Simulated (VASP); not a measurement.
Set up this calculation in VASP 6.6.1, as the native input.

```
Task                   : single point
Functional             : PBE
Dispersion             : D3(BJ)
Potentials or basis    : VASP PAW PBE potentials, release 64 (As)
Cutoff                 : 400 eV
k mesh                 : 6 × 6 × 1
Occupations            : gaussian, width 0.04 eV
Spin                   : no spin polarisation
Dipole correction      : yes
Further INCAR settings : ALGO = Normal; EDIFF = 1e-06; NBANDS = 24; NELMDL = -8
```

The structure of As lies in POSCAR:

```
As
1.0
    3.1868768963      5.5198327019      0.0000000000
   -6.3737537926      0.0000000000      0.0000000000
    0.0000000000      0.0000000000     23.4049971489
As
6
Direct
    0.3333333333      0.1666666667      0.6119860285
    0.0000000000      0.5000000000      0.6129232505
    0.6666666667      0.8333333333      0.6233137932
    0.0202400220      0.8347085645      0.6759914014
    0.6652914355      0.1855314575      0.6759914014
    0.3144685425      0.4797599780      0.6759914014
```

One way to write it, as run:

INCAR

```
SYSTEM = As
PREC     = Accurate       ! precision mode
ENCUT    = 400            ! plane-wave cutoff, eV
EDIFF    = 1E-6           ! SCF threshold, eV
ISMEAR   = 0              ! smearing method
SIGMA    = 0.04           ! smearing width, eV
LREAL    = .False.        ! projectors in reciprocal space
LASPH    = .True.         ! aspherical terms in the spheres
NELM     = 120            ! most SCF steps
ALGO     = Normal         ! electronic algorithm
ISIF     = 2              ! what is computed and relaxed
LWAVE    = .False.        ! write WAVECAR
LCHARG   = .False.        ! write CHGCAR
LDIPOL   = .True.       
IDIPOL   = 3            
DIPOL    = 0.5 0.5 0.646
GGA      = PE             ! functional
IVDW     = 12             ! dispersion correction
NBANDS   = 24             ! bands
GGA_COMPAT= .False.      
NELMDL   = -8
```

KPOINTS

```
regular mesh
0
Gamma
  6 6 1
  0 0 0
```

Potentials or basis: VASP PAW PBE potentials, release 64 (As).

The run is started by

```bash
$ cat potpaw_PBE.64/As/POTCAR > POTCAR
$ mpirun -np 1 vasp_std > vasp.out
```

It gave:

- Largest force: 0.552 eV/Å
- Band gap on the k mesh: 1.60 eV
- Dispersion energy per atom: -0.199 eV

Run time: 4.2 min on 1 thread of Intel Xeon 8481C (shared host), peak memory 0.59 GiB.
